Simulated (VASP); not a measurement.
Here is a VASP 6.6.1 calculation.

File POSCAR:

```
Au
1.0
   -1.6376879824      1.6376879824      1.6376879824
    1.6376879824     -1.6376879824      1.6376879824
    3.2753759647      3.2753759647      0.0000000000
Au
2
Direct
   -0.0572453367     -0.0572453367      0.0000000000
    0.5572453367      0.5572453367      0.5000000000
```

The input INCAR.step1:

```
  ALGO = Normal
  EDIFF = 1E-4
  ENCUT = 520
  GGA = PE
  ISMEAR = 0
  LASPH = True
  LCHARG = False
  LREAL = False
  LWAVE = True
  NBANDS = 18
  NELM = 80
  PREC = Accurate
  SIGMA = 0.15
```

Contents of INCAR.step2:

```
  ALGO = Normal
  EDIFF = 1E-7
  ENCUT = 520
  ISIF = 2
  ISMEAR = 0
  ISTART = 1
  LASPH = True
  LCHARG = True
  LELF = True
  LMIXTAU = True
  LREAL = False
  LVHAR = True
  LWAVE = False
  METAGGA = R2SCAN
  NBANDS = 18
  NELM = 80
  PREC = Accurate
  SIGMA = 0.15
```

The input KPOINTS:

```
k-points
0
Gamma
  22 22 14
```

Potentials or basis: VASP PAW PBE potentials, release 64 (Au).

Run with:

```console
$ cat potpaw_PBE.64/Au/POTCAR > POTCAR
$ cp INCAR.step1 INCAR
$ mpirun -np 1 vasp_std > vasp.out
$ cp INCAR.step2 INCAR
$ mpirun -np 1 vasp_std > vasp.out
```

Problem. Predict the pressure.

Solution. 5.0 GPa.

Problem. What does it give for the band gap on the k mesh?

Solution. Zero (bands 11 and 12 overlap by 6.71 eV).

Stress tensor (GPa, compression positive):
```
6.28 6.32 0.00
6.32 6.28 0.00
0.00 0.00 2.43
```

Caveat: the cell differs from its parent crystal (atoms displaced along a vibrational mode); the cell stands under pressure; the PAW data sets were made with another functional, which shifts forces and pressure a little; spin-orbit coupling is left out, which moves the levels of the heavy elements.

The r2SCAN single point behind this (2 atoms in its input) took 22 min of wall time on one MPI rank of AMD EPYC 9R45 (Zen 5). The host was shared with other jobs.
